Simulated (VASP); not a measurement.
# Al2O3 (R-3c) in VASP: single point with PBE

Aim: the single point of Al2O3 with PBE.

All numbers are computed with VASP 6.6.1; they aren't measurements. Logs are shortened: lines on timing, memory, paths and dates and some standing lists are left out, and cuts for length are marked.

### Step 1. The cell of the first run

It takes space group R-3c (No. 167, trigonal). Conventional cell: a = 4.759 Å, b = 4.759 Å, c = 12.993 Å, α = 90.00°, β = 90.00°, γ = 120.00°. Al (site symmetry 3) has 6 O at 1.85 to 1.97 Å within 2.5 Å. O (site symmetry 2) has 4 Al at 1.85 to 1.97 Å and 12 O at 2.52 to 2.87 Å within 2.9 Å.

### Step 2. Single point, PBE

Input file INCAR:

```
SYSTEM = Al2O3
PREC = Accurate
ENCUT = 600
EDIFF = 1E-6
ISMEAR = 0
SIGMA = 0.01
LREAL = .False.
LASPH = .True.
NELM = 120
ALGO = Normal
ISIF = 2
LWAVE = .False.
LCHARG = .False.
GGA = PE
NBANDS = 35
GGA_COMPAT = .False.
```

Input file KPOINTS:

```
regular mesh
0
Gamma
  4 4 4
  0 0 0
```

Input file POSCAR:

```
Al2O3
1.0
    2.3795000000     -1.3738049655      4.3310000000
   -2.3795000000      4.1214148966      0.0000000000
   -4.7590000000      0.0000000000      0.0000000000
Al O
4 6
Direct
    0.0566000000      0.3522000000      0.3522000000
    0.9434000000      0.6478000000      0.6478000000
    0.4434000000      0.1478000000      0.1478000000
    0.5566000000      0.8522000000      0.8522000000
    0.7500000000      0.9438000000      0.2500000000
    0.7500000000      0.2500000000      0.5562000000
    0.7500000000      0.5562000000      0.9438000000
    0.2500000000      0.0562000000      0.7500000000
    0.2500000000      0.7500000000      0.4438000000
    0.2500000000      0.4438000000      0.0562000000
```

Potentials or basis: VASP PAW PBE potentials, release 64 (Al, O).

Run with:

```bash
cat potpaw_PBE.64/Al/POTCAR potpaw_PBE.64/O/POTCAR > POTCAR
mpirun -np 1 vasp_std > vasp.out
```

OUTCAR:

```text
SYSTEM = Al2O3
   PREC = Accurate
   ENCUT = 600
   EDIFF = 1E-6
   ISMEAR = 0
   LREAL = .False.
   LASPH = .True.
   NELM = 120
   ISIF = 2
   GGA = PE

 ion  position               nearest neighbor table
   1  0.057  0.352  0.352-   8 1.85  10 1.85   9 1.85   7 1.97   6 1.97   5 1.97   3 2.66   2 2.79
                             2 2.79   2 2.79   3 3.22   3 3.22   3 3.22
   2  0.943  0.648  0.648-   5 1.85   7 1.85   6 1.85  10 1.97   9 1.97   8 1.97   4 2.66   1 2.79
                             1 2.79   1 2.79   4 3.22   4 3.22   4 3.22
   3  0.443  0.148  0.148-  10 1.85   8 1.85   9 1.85   5 1.97   6 1.97   7 1.97   1 2.66   4 2.79
                             4 2.79   4 2.79   1 3.22   1 3.22   1 3.22
   4  0.557  0.852  0.852-   7 1.85   5 1.85   6 1.85   8 1.97   9 1.97  10 1.97   2 2.66   3 2.79
                             3 2.79   3 2.79   2 3.22   2 3.22   2 3.22
   5  0.750  0.944  0.250-   2 1.85   4 1.85   3 1.97   1 1.97
   6  0.750  0.250  0.556-   2 1.85   4 1.85   1 1.97   3 1.97
   7  0.750  0.556  0.944-   4 1.85   2 1.85   1 1.97   3 1.97
   8  0.250  0.056  0.750-   1 1.85   3 1.85   4 1.97   2 1.97
   9  0.250  0.750  0.444-   1 1.85   3 1.85   2 1.97   4 1.97
  10  0.250  0.444  0.056-   3 1.85   1 1.85   2 1.97   4 1.97

  LATTYP: Found a trigonal (rhomboedric) cell.
 ALAT       =     5.1290273282
 COS(alpha) =     0.5695414010

  Lattice vectors:

 A1 = (   2.3795000000,   1.3738049655,  -4.3310000000)
 A2 = (   0.0000000000,  -2.7476099311,  -4.3310000000)
 A3 = (  -2.3795000000,   1.3738049655,  -4.3310000000)

Analysis of symmetry for initial positions (statically):
=====================================================================
 Subroutine PRICEL returns:
 Original cell was already a primitive cell.

 Routine SETGRP: Setting up the symmetry group for a
 trigonal (rhombohedral) supercell.

 Subroutine GETGRP returns: Found 12 space group operations
 (whereof  6 operations were pure point group operations)
 out of a pool of 12 trial point group operations.

The static configuration has the point symmetry S_6 .
 The point group associated with its full space group is D_3d.

Analysis of symmetry for dynamics (positions and initial velocities):
=====================================================================
 Subroutine PRICEL returns:
 Original cell was already a primitive cell.

 Routine SETGRP: Setting up the symmetry group for a
 trigonal (rhombohedral) supercell.

 Subroutine GETGRP returns: Found 12 space group operations
 (whereof  6 operations were pure point group operations)
 out of a pool of 12 trial point group operations.

The dynamic configuration has the point symmetry S_6 .
 The point group associated with its full space group is D_3d.

 Subroutine INISYM returns: Found 12 space group operations
 (whereof  6 operations are pure point group operations),
 and found     1 'primitive' translations

----------------------------------------------------------------------------------------

                                     Primitive cell

  volume of cell :      84.9474

  direct lattice vectors                    reciprocal lattice vectors
     2.379500000 -1.373804965  4.331000000     0.000000000  0.000000000  0.230893558
    -2.379500000  4.121414897  0.000000000     0.000000000  0.242635120  0.076964519
    -4.759000000  0.000000000  0.000000000    -0.210128178 -0.121317560  0.076964519

  length of vectors
     5.129027328  4.759000000  4.759000000     0.230893558  0.254549286  0.254549286

  position of ions in fractional coordinates (direct lattice)
     0.056600000  0.352200000  0.352200000
     0.943400000  0.647800000  0.647800000
     0.443400000  0.147800000  0.147800000
     0.556600000  0.852200000  0.852200000
     0.750000000  0.943800000  0.250000000
     0.750000000  0.250000000  0.556200000
     0.750000000  0.556200000  0.943800000
     0.250000000  0.056200000  0.750000000
     0.250000000  0.750000000  0.443800000
     0.250000000  0.443800000  0.056200000

  ion indices of the primitive-cell ions
   primitive index   ion index
                 1           1
                 2           2
                 3           3
                 4           4
                 5           5
                 6           6
                 7           7
                 8           8
                 9           9
                10          10

----------------------------------------------------------------------------------------

 KPOINTS: regular mesh

Automatic generation of k-mesh.
 Grid dimensions read from file:
 generate k-points for:    4    4    4

 Generating k-lattice:

  Cartesian coordinates                     Fractional coordinates (reciprocal lattice)
     0.000000000  0.000000000  0.057723390     0.250000000  0.000000000  0.000000000
     0.000000000  0.060658780  0.019241130    -0.000000000  0.250000000  0.000000000
    -0.052532045 -0.030329390  0.019241130    -0.000000000  0.000000000  0.250000000

  Length of vectors
     0.057723390  0.063637321  0.063637321

  Shift w.r.t. Gamma in fractional coordinates (k-lattice)
     0.000000000  0.000000000  0.000000000

 Subroutine IBZKPT returns following result:
 ===========================================

 Found     13 irreducible k-points:

 Following reciprocal coordinates:
            Coordinates               Weight
  0.000000  0.000000  0.000000      1.000000
  0.250000  0.000000  0.000000      2.000000
  0.500000  0.000000  0.000000      1.000000
  0.000000  0.250000  0.000000      6.000000
  0.250000  0.250000  0.000000      6.000000
  0.500000  0.250000  0.000000      6.000000
 -0.250000  0.250000  0.000000      6.000000
  0.000000  0.500000  0.000000      3.000000
  0.250000  0.500000  0.000000      6.000000
  0.500000  0.500000  0.000000      3.000000
  0.000000  0.500000  0.250000     12.000000
  0.250000  0.500000  0.250000      6.000000
 -0.250000  0.500000  0.250000      6.000000
   k-points           NKPTS =     13   k-points in BZ     NKDIM =     13   number of bands    NBANDS=     35
   number of dos      NEDOS =    301   number of ions     NIONS =     10
   total plane-waves  NPLWV =  67200
   dimension x,y,z NGX =    42 NGY =   40 NGZ =   40
   dimension x,y,z NGXF=    84 NGYF=   80 NGZF=   80
   ions per type =               4   6
   NGX,Y,Z   is equivalent  to a cutoff of  13.61, 13.97, 13.97 a.u.
   NGXF,Y,Z  is equivalent  to a cutoff of  27.23, 27.95, 27.95 a.u.
 SYSTEM =  Al2O3
   PREC   = accura    normal or accurate (medium, high low for compatibility)
   ISTART =      0    job   : 0-new  1-cont  2-samecut
   ICHARG =      2    charge: 1-file 2-atom 10-const
   ISPIN  =      1    spin polarized calculation?
   LNONCOLLINEAR =      F non collinear calculations
   LSORBIT =      F    spin-orbit coupling
   LASPH  =      T    aspherical Exc in radial PAW
   ENCUT  =  600.0 eV  44.10 Ry    6.64 a.u.  10.24  9.50  9.50*2*pi/ulx,y,z
   NELM   =    120;   NELMIN=  2; NELMDL= -5     # of ELM steps
   EDIFF  = 0.1E-05   stopping-criterion for ELM
   LREAL  =      F    real-space projection
   EDIFFG = 0.1E-04   stopping-criterion for IOM
   NSW    =      0    number of steps for IOM
   IBRION =     -1    ionic relax: 0-MD 1-quasi-New 2-CG
   NFREE  =      0    steps in history (QN), initial steepest desc. (CG)
   ISIF   =      2    stress and relaxation
   ISYM   =      2    0-nonsym 1-usesym 2-fastsym
   POTIM  = 0.5000    time-step for ionic-motion
   TEBEG  =    0.0;   TEEND  =   0.0 temperature during run
   PSTRESS=    0.0 pullay stress
   NELECT =      48.0000    total number of electrons
   NUPDOWN=      -1.0000    fix difference up-down
   EMIN   =  10.00;   EMAX   =-10.00  energy-range for DOS
   EFERMI =   0.00;   METHOD = LEGACY
   ISMEAR =     0;   SIGMA  =   0.01  broadening in eV -4-tet -1-fermi 0-gaus
   EFERMI_NEDOS =   21; number of points for ismear=-14 and -15
   IALGO  =     38    algorithm
   IMIX   =      4    mixing-type and parameters
     AMIX     =   0.40;   BMIX     =  1.00
     AMIX_MAG =   1.60;   BMIX_MAG =  1.00
  volume/ion in A,a.u.               =       8.49        57.33
  Fermi-wavevector in a.u.,A,eV,Ry     =   1.353438  2.557628 24.923092  1.831796
  Thomas-Fermi vector in A             =   2.480694
   LORBIT       =      0    0 simple, 1 ext, 2 COOP (PROOUT), +10 PAW based schemes
   GGA     = PE    functional components
   LHFCALC =     F    Hartree Fock is set to
   AEXX    =    0.0000 exact exchange contribution
   IVDW    =     0    specifies the selected vdW correction
   LEPSILON=     F    determine dielectric tensor
   LRPA    =     F    only Hartree local field effects (RPA)
 non-spin polarized calculation
 Gauss-broadening in eV      SIGMA  =   0.01
  energy-cutoff  :      600.00
  volume of cell :       84.95
 maximum number of plane-waves:      2861
 NGX is ok and might be reduce to    42

 number of electron      48.0000004 magnetization

 Free energy of the ion-electron system (eV)
  ---------------------------------------------------
  ext. energy  EPLUGINS =         0.00000000
  ---------------------------------------------------
  free energy    TOTEN  =       -74.76956677 eV

  energy without entropy =      -74.76956677  energy(sigma->0) =      -74.76956677

 E-fermi :   6.2351     XC(G=0): -11.6891

 val. band max:        6.1405667735   @ k =   0.0000   0.0000   0.0000
 cond. band min:      12.3750628033   @ k =   0.0000   0.0000   0.0000
 fundamental gap:      6.2344960298
 Fermi energy:         6.2350543947

 k-point     1 :       0.0000    0.0000    0.0000
  band No.  band energies     occupation
      1     -13.1033      2.00000
      2     -10.7676      2.00000
      3     -10.4852      2.00000
      4     -10.4852      2.00000
      5     -10.1675      2.00000
      6     -10.1675      2.00000
[... 27 lines left out ...]
     34      19.7506      0.00000
     35      20.7889      0.00000

 k-point     2 :       0.2500    0.0000    0.0000
  band No.  band energies     occupation
      1     -12.8336      2.00000
      2     -11.2126      2.00000
      3     -10.4487      2.00000
      4     -10.4487      2.00000
      5     -10.2236      2.00000
      6     -10.2236      2.00000
[... 27 lines left out ...]
     34      19.3059      0.00000
     35      20.5028      0.00000

 k-point     3 :       0.5000    0.0000    0.0000
  band No.  band energies     occupation
      1     -12.1044      2.00000
      2     -12.1044      2.00000
      3     -10.3460      2.00000
      4     -10.3460      2.00000
      5     -10.3460      2.00000
      6     -10.3460      2.00000
[... 27 lines left out ...]
     34      18.8815      0.00000
     35      20.6331      0.00000

 k-point     4 :       0.0000    0.2500    0.0000
  band No.  band energies     occupation
      1     -12.7852      2.00000
      2     -11.0258      2.00000
      3     -10.5634      2.00000
      4     -10.5327      2.00000
      5     -10.3053      2.00000
      6     -10.2010      2.00000
[... 27 lines left out ...]
     34      19.3446      0.00000
     35      20.1245      0.00000

 k-point     5 :       0.2500    0.2500    0.0000
  band No.  band energies     occupation
      1     -12.3701      2.00000
      2     -11.4070      2.00000
      3     -10.8862      2.00000
      4     -10.5356      2.00000
      5     -10.3124      2.00000
      6     -10.1219      2.00000
[... 220 lines left out ...]
 k-point    11 :       0.0000    0.5000    0.2500
  band No.  band energies     occupation
      1     -12.0820      2.00000
      2     -11.4558      2.00000
      3     -10.8586      2.00000
      4     -10.6796      2.00000
      5     -10.5321      2.00000
      6     -10.1433      2.00000
[... 27 lines left out ...]
     34      19.5311      0.00000
     35      19.7832      0.00000

 k-point    12 :       0.2500    0.5000    0.2500
  band No.  band energies     occupation
      1     -11.6303      2.00000
      2     -11.6303      2.00000
      3     -11.0631      2.00000
      4     -11.0631      2.00000
      5     -10.2215      2.00000
      6     -10.2215      2.00000
[... 27 lines left out ...]
     34      19.5138      0.00000
     35      19.9813      0.00000

 k-point    13 :      -0.2500    0.5000    0.2500
  band No.  band energies     occupation
      1     -12.2898      2.00000
      2     -11.3342      2.00000
      3     -10.8841      2.00000
      4     -10.4612      2.00000
      5     -10.3829      2.00000
      6     -10.3174      2.00000
[... 27 lines left out ...]
     34      19.2916      0.00000
     35      19.8777      0.00000

------------------------ aborting loop because EDIFF is reached ----------------------------------------

  FORCE on cell =-STRESS in cart. coord.  units (eV):
  Direction    XX          YY          ZZ          XY          YZ          ZX
  --------------------------------------------------------------------------------------
  -------------------------------------------------------------------------------------
  Total        3.9093885      3.9093885      3.4774598      0.0000000      0.0000000      0.0000000
  in kB       73.7342364     73.7342364     65.5877111      0.0000000      0.0000000      0.0000000
  external PRESSURE =      71.0187280 kB  Pullay stress =       0.0000000 kB

 VOLUME and BASIS-vectors are now :
 -----------------------------------------------------------------------------
  energy-cutoff  :      600.00
  volume of cell :       84.95
      direct lattice vectors                 reciprocal lattice vectors
     2.379500000 -1.373804965  4.331000000     0.000000000  0.000000000  0.230893558
    -2.379500000  4.121414897  0.000000000     0.000000000  0.242635120  0.076964519
    -4.759000000  0.000000000  0.000000000    -0.210128178 -0.121317560  0.076964519

 POSITION                                       TOTAL-FORCE (eV/Angst)
 -----------------------------------------------------------------------------------
     -2.37950      1.37380      0.24513         0.000000     -0.000000     -0.028208
     -2.37950      1.37380      4.08587        -0.000000      0.000000      0.028208
      0.00000      0.00000      1.92037        -0.000000      0.000000      0.028208
     -4.75900      2.74761      2.41063        -0.000000     -0.000000     -0.028208
     -1.65090      2.85944      3.24825         0.012836     -0.022233     -0.000000
     -1.45721      0.00000      3.24825        -0.025673      0.000000     -0.000000
     -4.03040      1.26198      3.24825         0.012836      0.022233     -0.000000
     -3.10810     -0.11183      1.08275        -0.012836      0.022233     -0.000000
     -3.30179      2.74761      1.08275         0.025673      0.000000     -0.000000
     -0.72860      1.48563      1.08275        -0.012836     -0.022233     -0.000000
 -----------------------------------------------------------------------------------
    total drift:                                0.000000     -0.000000     -0.000000

  FREE ENERGIE OF THE ION-ELECTRON SYSTEM (eV)
  ---------------------------------------------------
  free  energy   TOTEN  =       -74.7695667711 eV

  energy  without entropy=      -74.7695667711  energy(sigma->0) =      -74.76956677
```

It used 44 s of CPU time on 1 thread of Intel Xeon 8259CL (shared host).

Results:

```
Free energy            : -74.7696 eV
Pressure               : 7.1 GPa
Largest force          : 0.028 eV/Å
Band gap on the k mesh : 6.23 eV
```

Forces in eV/Å, atoms in the order of the input:
```
Al   0.000  0.000 -0.028
Al   0.000  0.000  0.028
Al   0.000  0.000  0.028
Al   0.000  0.000 -0.028
O    0.013 -0.022  0.000
O   -0.026  0.000  0.000
O    0.013  0.022  0.000
O   -0.013  0.022  0.000
O    0.026  0.000  0.000
O   -0.013 -0.022  0.000
```

Caveat: the cell stands under pressure.
